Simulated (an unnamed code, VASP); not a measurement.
**One calculation of SiB4, two programs**

The input INCAR:

```
SYSTEM = SiB4
ALGO = Normal
EDIFF = 1E-7
EDIFFG = -0.04
ENCUT = 500
GGA = PE
GGA_COMPAT = .FALSE.
IBRION = 2
ISIF = 3
ISMEAR = 0
LASPH = .TRUE.
LCHARG = .FALSE.
LREAL = .FALSE.
LWAVE = .FALSE.
NELM = 120
NELMIN = 4
NSW = 90
PREC = Accurate
SIGMA = 0.1
```

The input KPOINTS:

```
k-points
0
G
  6 6 6
  0 0 0
```

File POSCAR:

```
SiB4
1.0
   -2.2937540400      2.2937540400      2.2937540400
    2.2937540400     -2.2937540400      2.2937540400
    2.2937540400      2.2937540400     -2.2937540400
Si B
1 4
Direct
    0.0000000000      0.0000000000      0.0000000000
    0.5000000000      0.5000000000      0.5000000000
    0.0000000000      0.0000000000      0.5000000000
    0.0000000000      0.5000000000      0.0000000000
    0.5000000000      0.0000000000      0.0000000000
```

Input for the unnamed code:

```yaml
crystal:
  lattice:
    - [-2.29375404, 2.29375404, 2.29375404]
    - [2.29375404, -2.29375404, 2.29375404]
    - [2.29375404, 2.29375404, -2.29375404]
  atoms:
    - { symbol: Si, position: [0.0, 0.0, 0.0] }
    - { symbol: B, position: [0.5, 0.5, 0.5] }
    - { symbol: B, position: [0.0, 0.0, 0.5] }
    - { symbol: B, position: [0.0, 0.5, 0.0] }
    - { symbol: B, position: [0.5, 0.0, 0.0] }
basis:
  ecutwfc: 420
kpoints:
  mp_grid: { grid: [6, 6, 6] }
hamiltonian:
  xc: pbe
scf:
  occupations: { method: gaussian, width: 0.1 }
  lower_state_search: "off"
output:
  forces: true
  stress: true
  eigenvalues: true
relax:
  adjacent_minimum: "off"
  f_tol: 0.04
  max_steps: 70
  cell: { stress_tol: 0.4 }
```

Alike in both runs: task relaxation of cell and atoms; functional PBE; k mesh 6 × 6 × 6; occupations gaussian, width 0.1 eV; no spin polarisation.

|  | VASP | unnamed code |
| --- | --- | --- |
| version | VASP 6.6.1 | unnamed code |
| potentials or method | VASP PAW PBE potentials, release 64 (Si, B) | scalar-relativistic, plane waves, PAW |
| plane-wave cutoff (eV) | 500 | 420 |
| valence electrons in the cell | 16 | 16 |

```csv
,VASP,unnamed code,unnamed code less VASP
"gap on the k mesh at the Fermi level, each at its own relaxed structure (eV)",none,none,-
relaxed volume (Å³/atom),9.34,9.36,+0.011
relaxed length of the cell vector where the two differ most in proportion (Å),3.930,3.931,+0.0015
```

A gap of «none» marks a metal or a gap that the smearing closes.

Cost of the runs:

|  | unnamed code | VASP |
| --- | --- | --- |
| wall time | 1.7 s | not given |
| run on | 1 thread | 1 core |
| processor | Intel Xeon 6975P-C (Granite Rapids) | Intel Xeon 8481C |
| launch command | `dft run input.yaml --threads 1 --pin off --max-ram 2560MiB --backend cpu --events-out ev --progress --plain --runs-dir out` | `mpirun -np 1 vasp_std > vasp.out` |

Each run was timed once on a host shared with other jobs, which can slow it. The unnamed code's time covers its whole relaxation, of 4 steps. The unnamed code was a development build. These times show the scale of the cost.
